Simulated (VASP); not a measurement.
**CmAs: single point with PBE**

The system is CmAs.

```
Cm As
1.0
     0.00000    3.02717    3.02717
     3.02717    0.00000    3.02717
     3.02717    3.02717    0.00000
Cm As
1 1
Cartesian
  3.0272 3.0272 3.0272
  0.0000 0.0000 0.0000
```

| Quantity | Value |
| --- | --- |
| Program | VASP 6.6.1 |
| Task | single point |
| Functional | PBE |
| Potentials or basis | VASP PAW PBE potentials, release 64 (Cm, As) |
| Cutoff | 520 eV |
| k mesh | 10 × 10 × 10 |
| Occupations | gaussian, width 0.05 eV |
| Spin | collinear spin |
| Starting moments | [7.0, 0.0] μB |

- Pressure: -4.2 GPa
- Band gap on the k mesh: zero (filled and empty bands overlap)
- Net moment: 6.99 μB per cell
- Site moments: Cm +6.75; As -0.09 μB
- Valence electrons inside the program's atomic spheres: Cm 16.05; As 2.82

Levels at points of the mesh, in eV from the Fermi level:
Spin up:
| k point | band 11 | band 12 | band 13 | band 14 | band 15 | band 16 | band 17 | band 18 | band 19 | band 20 |
| --- | --- | --- | --- | --- | --- | --- | --- | --- | --- | --- |
| (0.00, 0.00, 0.00) | -2.77 | -2.77 | 0.81 | 0.81 | 0.81 | 0.94 | 0.94 | 0.94 | 1.82 | 1.85 |
| (0.50, 0.00, 0.00) | -2.82 | -2.76 | -2.76 | -2.31 | -2.31 | 3.47 | 3.47 | 3.49 | 3.73 | 7.42 |
| (0.50, 0.50, 0.00) | -2.85 | -2.80 | -2.40 | -0.87 | -0.27 | -0.27 | 2.33 | 3.02 | 4.41 | 4.41 |
Spin down:
| k point | band 4 | band 5 | band 6 | band 7 | band 8 | band 9 | band 10 | band 11 | band 12 | band 13 |
| --- | --- | --- | --- | --- | --- | --- | --- | --- | --- | --- |
| (0.00, 0.00, 0.00) | -19.13 | -10.94 | -0.82 | -0.82 | -0.82 | 0.77 | 1.18 | 1.18 | 1.18 | 1.91 |
| (0.50, 0.00, 0.00) | -19.15 | -9.45 | -4.31 | -2.02 | -2.02 | 0.73 | 0.86 | 0.86 | 1.06 | 1.06 |
| (0.50, 0.50, 0.00) | -19.24 | -10.16 | -2.08 | -1.09 | -1.09 | -0.08 | 0.94 | 0.97 | 1.02 | 1.02 |

It took 2.4 min on 1 thread of Intel(R) Xeon(R) Platinum 8559C (Emerald Rapids), on a shared host, peak memory 0.29 GiB.

Caveat: the magnetic or orbital state may not be the lowest; the cell stands under tension; spin-orbit coupling is left out, which moves the levels of the heavy elements.
